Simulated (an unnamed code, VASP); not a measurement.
# H2CO2: VASP beside the unnamed code

File POSCAR:

```
H2CO2
1.0
   12.6897444414      0.0000000000      0.0000000000
    0.0000000000     13.1897444414      0.0000000000
    0.0000000000      0.0000000000     13.6897444414
O C H
2 1 2
Direct
    0.5355372600      0.4988879000      0.4356316500
    0.4986836000      0.4094148200      0.5707088200
    0.4954191900      0.4883150500      0.5271778200
    0.5247817700      0.5684804400      0.4138650300
    0.4600623300      0.5592739300      0.5565533000
```

INCAR.step1

```
PREC = Accurate
ENCUT = 580
ISMEAR = 0
SIGMA = 0.005
LREAL = F
LASPH = T
NELM = 120
NBANDS = 17
GGA = PE
ALGO = Normal
EDIFF = 1E-5
LWAVE = T
LCHARG = F
GGA_COMPAT = F
NELMDL = -8
```

The input INCAR.step2:

```
PREC = Accurate
ENCUT = 580
EDIFF = 1E-6
ISMEAR = 0
SIGMA = 0.005
LREAL = F
LASPH = T
NELM = 120
ALGO = Normal
ISIF = 2
LWAVE = F
LCHARG = F
METAGGA = R2SCAN
LMIXTAU = T
NBANDS = 17
ISTART = 1
GGA_COMPAT = F
```

KPOINTS

```
Automatic mesh
0
Gamma
  1 1 1
```

Input for the unnamed code:

```yaml
crystal:
  lattice:
    - [12.6897444414, 0.0, 0.0]
    - [0.0, 13.1897444414, 0.0]
    - [0.0, 0.0, 13.6897444414]
  atoms:
    - { symbol: O, position: [0.53553726, 0.4988879, 0.43563165] }
    - { symbol: C, position: [0.49541919, 0.48831505, 0.52717782] }
    - { symbol: O, position: [0.4986836, 0.40941482, 0.57070882] }
    - { symbol: H, position: [0.52478177, 0.56848044, 0.41386503] }
    - { symbol: H, position: [0.46006233, 0.55927393, 0.5565533] }
hamiltonian:
  xc: r2scan
kpoints:
  mp_grid: { grid: [1, 1, 1] }
scf:
  occupations: { method: gaussian, width: 0.005 }
  max_iter: 140
  lower_state_search: "off"
output:
  forces: true
```

Alike in both runs: task single point; functional r2SCAN; k mesh 1 × 1 × 1; occupations gaussian, width 0.005 eV; no spin polarisation.

```csv
,VASP,unnamed code
version,VASP 6.6.1,unnamed code
potentials or method,"VASP PAW PBE potentials, release 64 (O, C, H)","scalar-relativistic, plane waves, PAW"
plane-wave cutoff (eV),580,500
valence electrons in the cell,18,18
```

VASP gave:

```
rms of the force components (eV/Å) : 0.148
```

Which values does the unnamed code return?

rms of the force components (eV/Å): 0.315.

VASP's potentials were made for PBE, not for r2SCAN. One of these differences is far larger than is usual between the two programs; its cause wasn't traced. With one functional, cell and mesh, what is left measures potentials, basis and numerics.

Noted on VASP's run: the standard files for N, O and F lose accuracy on very short bonds.

Time and hardware:

- unnamed code: 3.8 s of wall time on 1 NVIDIA H100 GPU, with 2 threads of an AMD EPYC 7R13 (Zen 3).

Each time is that of a single run on a host shared with other jobs, which can slow it. A run may also have computed things that aren't shown. The unnamed code was a development build. These times show the scale of the cost.
